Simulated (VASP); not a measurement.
The system is DyGe3P.

```
CELL_PARAMETERS angstrom
3.63905 0.00000 0.00000
0.00000 3.63905 0.00000
0.00000 0.00000 8.03317
ATOMIC_POSITIONS crystal
Dy 0.00000 0.00000 0.00000
Ge 0.50000 0.50000 0.80148
Ge 0.50000 0.50000 0.19852
Ge 0.00000 0.00000 0.50000
P 0.50000 0.50000 0.50000
```

The cell was generated, and may not be a known phase.

```yaml
Program: VASP 6.6.1
Task: relaxation of cell and atoms
Functional: PBE
Potentials_or_basis: VASP PAW PBE potentials, release 64 (Dy_3, Ge_d, P), 4f in core
Cutoff: 500 eV
k_mesh: 10 × 10 × 6
Occupations: gaussian, width 0.1 eV
Spin: no spin polarisation
```

At the start: pressure 0.3 GPa; volume 21.28 Å³/atom.

How do energy, volume and symmetry change on relaxing?

Over 20 steps the energy falls by 8.4 meV/atom and the volume is 21.65 Å³/atom (+1.8 %); space group P4/mmm (No. 123, to 0.1 Å) before and after.

The path:
| step | energy change (eV) | largest force (eV/Å) | pressure (GPa) | volume (Å³) |
| --- | --- | --- | --- | --- |
| 1 | 0.0000 | 0.0346 | 0.32 | 106.38 |
| 2 | -0.0116 | 0.0882 | 0.00 | 107.03 |
| 3 | -0.0146 | 0.1913 | -0.24 | 107.54 |
| 4 | -0.0190 | 0.1724 | 0.03 | 107.17 |
| 5 | -0.0247 | 0.1449 | 0.73 | 106.23 |
| 6 | -0.0277 | 0.1218 | 0.61 | 106.50 |
| 7 | -0.0341 | 0.0467 | 0.14 | 107.31 |
| 8 | -0.0357 | 0.0514 | -0.67 | 108.93 |
| 9 | -0.0364 | 0.0246 | -0.41 | 108.38 |
| 10 | -0.0385 | 0.0283 | -0.29 | 108.34 |
| 11 | -0.0403 | 0.0499 | -0.16 | 108.29 |
| 12 | -0.0366 | 0.1689 | 0.18 | 108.15 |
| 13 | -0.0407 | 0.0574 | -0.12 | 108.27 |
| 14 | -0.0406 | 0.1057 | 0.02 | 108.21 |
| 15 | -0.0409 | 0.0713 | -0.07 | 108.25 |
| 16 | -0.0409 | 0.0802 | -0.05 | 108.24 |
| 17 | -0.0419 | 0.0312 | 0.04 | 108.13 |
| 18 | -0.0420 | 0.0068 | 0.09 | 108.07 |
| 19 | -0.0420 | 0.0083 | 0.09 | 108.07 |
| 20 | -0.0421 | 0.0002 | 0.00 | 108.27 |

Final structure:
```
Dy Ge P
1.0
     3.79779    0.00000    0.00000
     0.00000    3.79779    0.00000
     0.00000    0.00000    7.50679
Dy Ge P
1 3 1
Direct
  0.00000 0.00000 0.00000
  0.50000 0.50000 0.81786
  0.50000 0.50000 0.18214
  0.00000 0.00000 0.50000
  0.50000 0.50000 0.50000
```

Time and hardware: the PBE cell relaxation behind this (5 atoms in its input) needed 61 min on one MPI rank of AMD EPYC 7R13 (Zen 3). Launch command: `mpirun -np 1 vasp_std > vasp.out`. The host was shared with other jobs.
